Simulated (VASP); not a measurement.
Hf7SnO15 (a cell with a defect), 23 atoms in the cell. The cell holds a defect, 23 atoms: a = 7.328 Å, b = 7.328 Å, c = 7.328 Å, α = 121.07°, β = 121.07°, γ = 88.16°. 

| Property | Result |
| --- | --- |
| Program | VASP 6.6.1 |
| Task | single point |
| Functional | PBE |
| Potentials or basis | VASP PAW PBE potentials, release 64 (Hf_pv, Sn_d, O) |
| Cutoff | 520 eV |
| k mesh | 1 × 1 × 1 |
| Occupations | fermi-dirac, width 0.01 eV |
| Spin | no spin polarisation |
| Dipole correction | no |
| Charge | 2 |
| Further INCAR settings | ALGO = Normal; EDIFF = 1e-06; NBANDS = 104; NELECT = 172.0 |

Potentials or basis: VASP PAW PBE potentials, release 64 (Hf_pv, Sn_d, O).

Run with:

```console
$ cat potpaw_PBE.64/Hf_pv/POTCAR potpaw_PBE.64/Sn_d/POTCAR potpaw_PBE.64/O/POTCAR > POTCAR
$ mpirun -np 1 vasp_gam > vasp.out
```

Hardware: 1 thread of Intel Xeon 8259CL (shared host).

Task: How long does it take, and how much memory?

Result: Wall time 110 s on 1 thread of Intel Xeon 8259CL (shared host), peak memory 0.41 GiB. Counts: scf iterations 17, k points 1.
